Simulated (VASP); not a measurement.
The system is SiB4Mo.

```
Si B Mo
1.0
     0.00000    3.11647    3.11647
     3.11647    0.00000    3.11647
     3.11647    3.11647    0.00000
Si B Mo
1 4 1
Direct
  0.00000 0.00000 0.00000
  0.87283 0.37572 0.37572
  0.37572 0.37572 0.37572
  0.37572 0.87283 0.37572
  0.37572 0.37572 0.87283
  0.75000 0.75000 0.75000
```

The cell was generated, and may not be a known phase.

- Program: VASP 6.6.1
- Task: relaxation of cell and atoms
- Functional: PBE
- Potentials or basis: VASP PAW PBE potentials, release 64 (Si, B, Mo_sv)
- Cutoff: 600 eV
- k mesh: 6 × 6 × 6
- Occupations: gaussian, width 0.1 eV
- Spin: no spin polarisation

At the start: pressure -31.5 GPa; volume 10.09 Å³/atom.

Where does the relaxation end?

Over 15 steps the energy falls by 213.7 meV/atom and the volume is 8.59 Å³/atom (-14.9 %); space group F-43m (No. 216, to 0.1 Å) before and after.

The path:
| step | energy change (eV) | largest force (eV/Å) | pressure (GPa) | volume (Å³) |
| --- | --- | --- | --- | --- |
| 1 | 0.0000 | 0.2256 | -31.52 | 60.54 |
| 2 | -0.5186 | 0.0668 | 40.05 | 44.76 |
| 3 | -1.1671 | 0.1948 | -0.49 | 50.62 |
| 4 | -1.1672 | 0.1924 | 0.51 | 50.43 |
| 5 | -1.1741 | 0.2063 | 0.58 | 50.43 |
| 6 | -1.1990 | 0.2721 | 1.02 | 50.44 |
| 7 | -1.2578 | 0.1963 | 3.18 | 50.46 |
| 8 | -1.0399 | 1.6739 | 13.17 | 50.49 |
| 9 | -1.2648 | 0.1068 | 3.90 | 50.46 |
| 10 | -1.2671 | 0.0265 | 4.79 | 50.47 |
| 11 | -1.2699 | 0.0575 | 4.44 | 50.59 |
| 12 | -1.2737 | 0.1659 | 3.46 | 50.95 |
| 13 | -1.2768 | 0.1286 | 2.68 | 51.07 |
| 14 | -1.2816 | 0.0357 | 0.80 | 51.38 |
| 15 | -1.2820 | 0.0012 | 0.03 | 51.51 |

Final structure:
```yaml
crystal:
  lattice:
    - [0.00000, 2.95317, 2.95317]
    - [2.95317, 0.00000, 2.95317]
    - [2.95317, 2.95317, 0.00000]
  atoms:
    - { symbol: Si, position: [0.00000, 0.00000, 0.00000] }
    - { symbol: B, position: [0.83596, 0.38801, 0.38801] }
    - { symbol: B, position: [0.38801, 0.38801, 0.38801] }
    - { symbol: B, position: [0.38801, 0.83596, 0.38801] }
    - { symbol: B, position: [0.38801, 0.38801, 0.83596] }
    - { symbol: Mo, position: [0.75000, 0.75000, 0.75000] }
```

Run time: the PBE cell relaxation behind this (6 atoms in its input) took 5.6 min (wall time) on one MPI rank of Intel Xeon 8481C. Launch command: `mpirun -np 1 vasp_std > vasp.out`. The host was shared with other jobs, which can slow a run.
